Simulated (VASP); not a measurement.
# Zn2SbO4 (P6/mmm) in VASP: single point with PBE

Aim: the single point of Zn2SbO4 with PBE.

All numbers are computed with VASP 6.6.1; they aren't measurements. Logs are shortened: lines on timing, memory, paths and dates and some standing lists are left out, and cuts for length are marked.

## Step 1: The cell of the first run

The structure is hexagonal, space group P6/mmm (No. 191). The conventional cell has a = 3.683 Å, b = 3.683 Å, c = 8.053 Å, α = 90.00°, β = 90.00°, γ = 120.00°. Within 3.1 Å of Zn (site symmetry 6mm) lie 1 Zn at 2.36 Å and 6 O at 2.51 Å and 1 Sb at 2.85 Å. Within 3.4 Å of Sb (site symmetry 6/mmm) lie 12 O at 2.61 Å and 2 Zn at 2.85 Å. Within 2.8 Å of O (site symmetry 3m) lie 3 O at 2.13 Å and 3 Zn at 2.51 Å and 3 Sb at 2.61 Å.

The cell was generated, and may not be a known phase.

## Step 2: Single point, PBE

INCAR

```
SYSTEM = Zn2SbO4
  PREC = Accurate
  ENCUT = 600
  EDIFF = 1E-6
  ISMEAR = 0
  SIGMA = 0.2
  LREAL = .FALSE.
  LASPH = .TRUE.
  NELM = 120
  ALGO = Normal
  ISIF = 2
  LWAVE = .FALSE.
  LCHARG = .FALSE.
  GGA = PE
  NBANDS = 36
  GGA_COMPAT = .FALSE.
```

KPOINTS

```
Automatic mesh
0
G
  5 5 2
  0 0 0
```

POSCAR

```
Zn2SbO4
1.0
    3.6833611966     -0.0000000029      0.0000000000
   -1.8416805957      3.1898843690      0.0000000000
    0.0000000000      0.0000000000      8.0528304754
Zn Sb O
2 1 4
Direct
    0.0000000000      0.0000000000      0.3537488367
    0.0000000000      0.0000000000      0.6462511633
    0.0000000000      0.0000000000      0.0000000000
    0.3333333333      0.6666666667      0.1884500004
    0.3333333333      0.6666666667      0.8115499996
    0.6666666667      0.3333333333      0.8115499996
    0.6666666667      0.3333333333      0.1884500004
```

Potentials or basis: VASP PAW PBE potentials, release 64 (Zn, Sb, O).

Started as:

```
$ cat potpaw_PBE.64/Zn/POTCAR potpaw_PBE.64/Sb/POTCAR potpaw_PBE.64/O/POTCAR > POTCAR
$ mpirun -np 1 vasp_std > vasp.out
```

OUTCAR:

```text
SYSTEM = Zn2SbO4
   PREC = Accurate
   ENCUT = 600
   EDIFF = 1E-6
   ISMEAR = 0
   LREAL = .FALSE.
   LASPH = .TRUE.
   NELM = 120
   ISIF = 2
   GGA = PE

 ion  position               nearest neighbor table
   1  0.000  0.000  0.354-   2 2.36   3 2.85
   2  0.000  0.000  0.646-   1 2.36   3 2.85
   3  0.000  0.000  0.000-   4 2.61   5 2.61   6 2.61   7 2.61   4 2.61   5 2.61   6 2.61   7 2.61
                             6 2.61   7 2.61   4 2.61   5 2.61   1 2.85   2 2.85
   4  0.333  0.667  0.188-   3 2.61   3 2.61   3 2.61
   5  0.333  0.667  0.812-   3 2.61   3 2.61   3 2.61
   6  0.667  0.333  0.812-   3 2.61   3 2.61   3 2.61
   7  0.667  0.333  0.188-   3 2.61   3 2.61   3 2.61

  LATTYP: Found a hexagonal cell.
 ALAT       =     3.6833611966
 C/A-ratio  =     2.1862722784

  Lattice vectors:

 A1 = (   3.6833611966,  -0.0000000029,   0.0000000000)
 A2 = (  -1.8416805957,   3.1898843690,   0.0000000000)
 A3 = (   0.0000000000,   0.0000000000,   8.0528304754)

Analysis of symmetry for initial positions (statically):
=====================================================================
 Subroutine PRICEL returns:
 Original cell was already a primitive cell.

 Routine SETGRP: Setting up the symmetry group for a
 hexagonal supercell.

 Subroutine GETGRP returns: Found 24 space group operations
 (whereof 24 operations were pure point group operations)
 out of a pool of 24 trial point group operations.

The static configuration has the point symmetry D_6h.

Analysis of symmetry for dynamics (positions and initial velocities):
=====================================================================
 Subroutine PRICEL returns:
 Original cell was already a primitive cell.

 Routine SETGRP: Setting up the symmetry group for a
 hexagonal supercell.

 Subroutine GETGRP returns: Found 24 space group operations
 (whereof 24 operations were pure point group operations)
 out of a pool of 24 trial point group operations.

The dynamic configuration has the point symmetry D_6h.

 Subroutine INISYM returns: Found 24 space group operations
 (whereof 24 operations are pure point group operations),
 and found     1 'primitive' translations

----------------------------------------------------------------------------------------

                                     Primitive cell

  volume of cell :      94.6167

  direct lattice vectors                    reciprocal lattice vectors
     3.683361197 -0.000000003  0.000000000     0.271491159  0.156745493  0.000000000
    -1.841680596  3.189884369  0.000000000     0.000000000  0.313490987  0.000000000
     0.000000000  0.000000000  8.052830475     0.000000000  0.000000000  0.124179939

  length of vectors
     3.683361197  3.683361197  8.052830475     0.313490987  0.313490987  0.124179939

  position of ions in fractional coordinates (direct lattice)
     0.000000000  0.000000000  0.353748837
     0.000000000  0.000000000  0.646251163
     0.000000000  0.000000000  0.000000000
     0.333333333  0.666666667  0.188450000
     0.333333333  0.666666667  0.811550000
     0.666666667  0.333333333  0.811550000
     0.666666667  0.333333333  0.188450000

  ion indices of the primitive-cell ions
   primitive index   ion index
                 1           1
                 2           2
                 3           3
                 4           4
                 5           5
                 6           6
                 7           7

----------------------------------------------------------------------------------------

 KPOINTS: Automatic mesh

Automatic generation of k-mesh.
 Grid dimensions read from file:
 generate k-points for:    5    5    2

 Generating k-lattice:

  Cartesian coordinates                     Fractional coordinates (reciprocal lattice)
     0.054298232  0.031349099  0.000000000     0.200000000  0.000000000  0.000000000
     0.000000000  0.062698197  0.000000000     0.000000000  0.200000000  0.000000000
     0.000000000  0.000000000  0.062089970     0.000000000  0.000000000  0.500000000

  Length of vectors
     0.062698197  0.062698197  0.062089970

  Shift w.r.t. Gamma in fractional coordinates (k-lattice)
     0.000000000  0.000000000  0.000000000

 Subroutine IBZKPT returns following result:
 ===========================================

 Found     10 irreducible k-points:

 Following reciprocal coordinates:
            Coordinates               Weight
  0.000000  0.000000  0.000000      1.000000
  0.200000 -0.000000  0.000000      6.000000
  0.400000  0.000000  0.000000      6.000000
  0.200000  0.200000  0.000000      6.000000
  0.400000  0.200000  0.000000      6.000000
  0.000000  0.000000  0.500000      1.000000
  0.200000 -0.000000  0.500000      6.000000
  0.400000  0.000000  0.500000      6.000000
  0.200000  0.200000  0.500000      6.000000
  0.400000  0.200000  0.500000      6.000000
   k-points           NKPTS =     10   k-points in BZ     NKDIM =     10   number of bands    NBANDS=     36
   number of dos      NEDOS =    301   number of ions     NIONS =      7
   total plane-waves  NPLWV =  57600
   dimension x,y,z NGX =    30 NGY =   30 NGZ =   64
   dimension x,y,z NGXF=    60 NGYF=   60 NGZF=  128
   ions per type =               2   1   4
   NGX,Y,Z   is equivalent  to a cutoff of  13.54, 13.54, 13.21 a.u.
   NGXF,Y,Z  is equivalent  to a cutoff of  27.08, 27.08, 26.42 a.u.
 SYSTEM =  Zn2SbO4
   PREC   = accura    normal or accurate (medium, high low for compatibility)
   ISTART =      0    job   : 0-new  1-cont  2-samecut
   ICHARG =      2    charge: 1-file 2-atom 10-const
   ISPIN  =      1    spin polarized calculation?
   LNONCOLLINEAR =      F non collinear calculations
   LSORBIT =      F    spin-orbit coupling
   LASPH  =      T    aspherical Exc in radial PAW
   ENCUT  =  600.0 eV  44.10 Ry    6.64 a.u.   7.36  7.36 16.08*2*pi/ulx,y,z
   NELM   =    120;   NELMIN=  2; NELMDL= -5     # of ELM steps
   EDIFF  = 0.1E-05   stopping-criterion for ELM
   LREAL  =      F    real-space projection
   EDIFFG = 0.1E-04   stopping-criterion for IOM
   NSW    =      0    number of steps for IOM
   IBRION =     -1    ionic relax: 0-MD 1-quasi-New 2-CG
   NFREE  =      0    steps in history (QN), initial steepest desc. (CG)
   ISIF   =      2    stress and relaxation
   ISYM   =      2    0-nonsym 1-usesym 2-fastsym
   POTIM  = 0.5000    time-step for ionic-motion
   TEBEG  =    0.0;   TEEND  =   0.0 temperature during run
   PSTRESS=    0.0 pullay stress
   NELECT =      53.0000    total number of electrons
   NUPDOWN=      -1.0000    fix difference up-down
   EMIN   =  10.00;   EMAX   =-10.00  energy-range for DOS
   EFERMI =   0.00;   METHOD = LEGACY
   ISMEAR =     0;   SIGMA  =   0.20  broadening in eV -4-tet -1-fermi 0-gaus
   EFERMI_NEDOS =   21; number of points for ismear=-14 and -15
   IALGO  =     38    algorithm
   IMIX   =      4    mixing-type and parameters
     AMIX     =   0.40;   BMIX     =  1.00
     AMIX_MAG =   1.60;   BMIX_MAG =  1.00
  volume/ion in A,a.u.               =      13.52        91.22
  Fermi-wavevector in a.u.,A,eV,Ry     =   1.349514  2.550212 24.778782  1.821189
  Thomas-Fermi vector in A             =   2.477095
   LORBIT       =      0    0 simple, 1 ext, 2 COOP (PROOUT), +10 PAW based schemes
   GGA     = PE    functional components
   LHFCALC =     F    Hartree Fock is set to
   AEXX    =    0.0000 exact exchange contribution
   IVDW    =     0    specifies the selected vdW correction
   LEPSILON=     F    determine dielectric tensor
   LRPA    =     F    only Hartree local field effects (RPA)
 non-spin polarized calculation
 Gauss-broadening in eV      SIGMA  =   0.20
  energy-cutoff  :      600.00
  volume of cell :       94.62
 maximum number of plane-waves:      3176
 NGX is ok and might be reduce to    30

 number of electron      52.9999978 magnetization

 Free energy of the ion-electron system (eV)
  ---------------------------------------------------
  ext. energy  EPLUGINS =         0.00000000
  ---------------------------------------------------
  free energy    TOTEN  =       -24.79551483 eV

  energy without entropy =      -24.75552179  energy(sigma->0) =      -24.77551831

 E-fermi :   3.3582     XC(G=0): -10.6769

 val. band max:        3.2563209728   @ k =   0.2000  -0.0000   0.0000
 cond. band min:       3.6880933405   @ k =   0.2000   0.2000   0.0000
 fundamental gap:      0.4317723677
 Fermi energy:         3.3581752863

 k-point     1 :       0.0000    0.0000    0.0000
  band No.  band energies     occupation
      1     -16.2108      2.00000
      2     -15.7665      2.00000
      3     -11.9563      2.00000
      4     -11.8398      2.00000
      5      -5.8580      2.00000
      6      -2.9156      2.00000
[... 28 lines left out ...]
     35      12.3139      0.00000
     36      14.5093      0.00000

 k-point     2 :       0.2000   -0.0000    0.0000
  band No.  band energies     occupation
      1     -15.8897      2.00000
      2     -15.4787      2.00000
      3     -12.3910      2.00000
      4     -12.2620      2.00000
      5      -5.7052      2.00000
      6      -2.9162      2.00000
[... 28 lines left out ...]
     35      11.4900      0.00000
     36      13.1875      0.00000

 k-point     3 :       0.4000    0.0000    0.0000
  band No.  band energies     occupation
      1     -15.0919      2.00000
      2     -14.7721      2.00000
      3     -13.3547      2.00000
      4     -13.1611      2.00000
      5      -5.7289      2.00000
      6      -3.0697      2.00000
[... 28 lines left out ...]
     35      10.6732      0.00000
     36      11.4848      0.00000

 k-point     4 :       0.2000    0.2000    0.0000
  band No.  band energies     occupation
      1     -15.3093      2.00000
      2     -14.9614      2.00000
      3     -13.0889      2.00000
      4     -12.9277      2.00000
      5      -5.8856      2.00000
      6      -3.0105      2.00000
[... 28 lines left out ...]
     35      10.0158      0.00000
     36      11.9029      0.00000

 k-point     5 :       0.4000    0.2000    0.0000
  band No.  band energies     occupation
      1     -14.6104      2.00000
      2     -14.3432      2.00000
      3     -13.8397      2.00000
      4     -13.6210      2.00000
      5      -6.2548      2.00000
      6      -3.4946      2.00000
[... 28 lines left out ...]
     35       9.6270      0.00000
     36      11.6268      0.00000

 k-point     6 :       0.0000    0.0000    0.5000
  band No.  band energies     occupation
      1     -16.2071      2.00000
      2     -15.7710      2.00000
      3     -11.9560      2.00000
      4     -11.8402      2.00000
      5      -5.8309      2.00000
      6      -3.0570      2.00000
[... 28 lines left out ...]
     35      12.3241      0.00000
     36      13.5396      0.00000

 k-point     7 :       0.2000   -0.0000    0.5000
  band No.  band energies     occupation
      1     -15.8865      2.00000
      2     -15.4825      2.00000
      3     -12.3904      2.00000
      4     -12.2627      2.00000
      5      -5.6894      2.00000
      6      -3.0932      2.00000
[... 28 lines left out ...]
     35      11.5585      0.00000
     36      13.2491      0.00000

 k-point     8 :       0.4000    0.0000    0.5000
  band No.  band energies     occupation
      1     -15.0900      2.00000
      2     -14.7741      2.00000
      3     -13.3532      2.00000
      4     -13.1627      2.00000
      5      -5.7033      2.00000
      6      -3.2339      2.00000
[... 28 lines left out ...]
     35      11.5731      0.00000
     36      12.5168      0.00000

 k-point     9 :       0.2000    0.2000    0.5000
  band No.  band energies     occupation
      1     -15.3070      2.00000
      2     -14.9641      2.00000
      3     -13.0880      2.00000
      4     -12.9287      2.00000
      5      -5.8653      2.00000
      6      -3.3942      2.00000
[... 28 lines left out ...]
     35      11.4683      0.00000
     36      12.7036      0.00000

 k-point    10 :       0.4000    0.2000    0.5000
  band No.  band energies     occupation
      1     -14.6092      2.00000
      2     -14.3446      2.00000
      3     -13.8383      2.00000
      4     -13.6225      2.00000
      5      -6.2249      2.00000
      6      -3.7545      2.00000
[... 28 lines left out ...]
     35      11.7745      0.00000
     36      12.2810      0.00000

------------------------ aborting loop because EDIFF is reached ----------------------------------------

  FORCE on cell =-STRESS in cart. coord.  units (eV):
  Direction    XX          YY          ZZ          XY          YZ          ZX
  --------------------------------------------------------------------------------------
  -------------------------------------------------------------------------------------
  Total       -0.3553521     -0.3553521     -0.4850694     -0.0000000      0.0000000     -0.0000000
  in kB       -6.0172992     -6.0172992     -8.2138476     -0.0000000      0.0000000     -0.0000000
  external PRESSURE =      -6.7494820 kB  Pullay stress =       0.0000000 kB

 VOLUME and BASIS-vectors are now :
 -----------------------------------------------------------------------------
  energy-cutoff  :      600.00
  volume of cell :       94.62
      direct lattice vectors                 reciprocal lattice vectors
     3.683361197 -0.000000003  0.000000000     0.271491159  0.156745493  0.000000000
    -1.841680596  3.189884369  0.000000000     0.000000000  0.313490987  0.000000000
     0.000000000  0.000000000  8.052830475     0.000000000  0.000000000  0.124179939

 POSITION                                       TOTAL-FORCE (eV/Angst)
 -----------------------------------------------------------------------------------
      0.00000      0.00000      2.84868        -0.000000     -0.000000      0.010989
      0.00000      0.00000      5.20415         0.000000      0.000000     -0.010989
      0.00000      0.00000      0.00000         0.000000     -0.000000      0.000000
      0.00000      2.12659      1.51756         0.000000      0.000000     -0.050837
      0.00000      2.12659      6.53527         0.000000     -0.000000      0.050837
      1.84168      1.06329      6.53527        -0.000000     -0.000000      0.050837
      1.84168      1.06329      1.51756        -0.000000     -0.000000     -0.050837
 -----------------------------------------------------------------------------------
    total drift:                               -0.000000      0.000000      0.000000

  FREE ENERGIE OF THE ION-ELECTRON SYSTEM (eV)
  ---------------------------------------------------
  free  energy   TOTEN  =       -24.7955148348 eV

  energy  without entropy=      -24.7555217870  energy(sigma->0) =      -24.77551831
```

It took 51 s on 1 thread of Intel Xeon 8481C, shared host; peak memory 0.24 GiB.

Results:

| Quantity | Value |
| --- | --- |
| Free energy | -24.7955 eV |
| Pressure | -0.7 GPa |
| Largest force | 0.051 eV/Å |
| Band gap on the k mesh | zero (an odd number of electrons rules out a gap without spin polarisation) |

Forces on the atoms (eV/Å):
```
Zn   0.000  0.000  0.011
Zn   0.000  0.000 -0.011
Sb   0.000  0.000  0.000
O    0.000  0.000 -0.051
O    0.000  0.000  0.051
O    0.000  0.000  0.051
O    0.000  0.000 -0.051
```

Levels at points of the mesh, in eV from the Fermi level:
```
           k point  band 23  band 24  band 25  band 26  band 27  band 28  band 29  band 30
(0.00, 0.00, 0.00)    -1.71    -1.29    -0.81    -0.79    -0.79    -0.64    -0.25     4.86
(0.00, 0.00, 0.50)    -1.65    -1.65    -1.29    -0.85    -0.85    -0.65     0.94     3.73
```

Caveat: the k points lie up to 0.39 Å⁻¹ apart, too coarse for converged energies and pressures of a metal; spin-orbit coupling is left out, which moves the levels of the heavy elements; an odd number of electrons without spin polarisation forces a metal; a magnetic or distorted state may lie lower.

The gap in the log of VASP goes by the Fermi energy; the results here count the filled bands.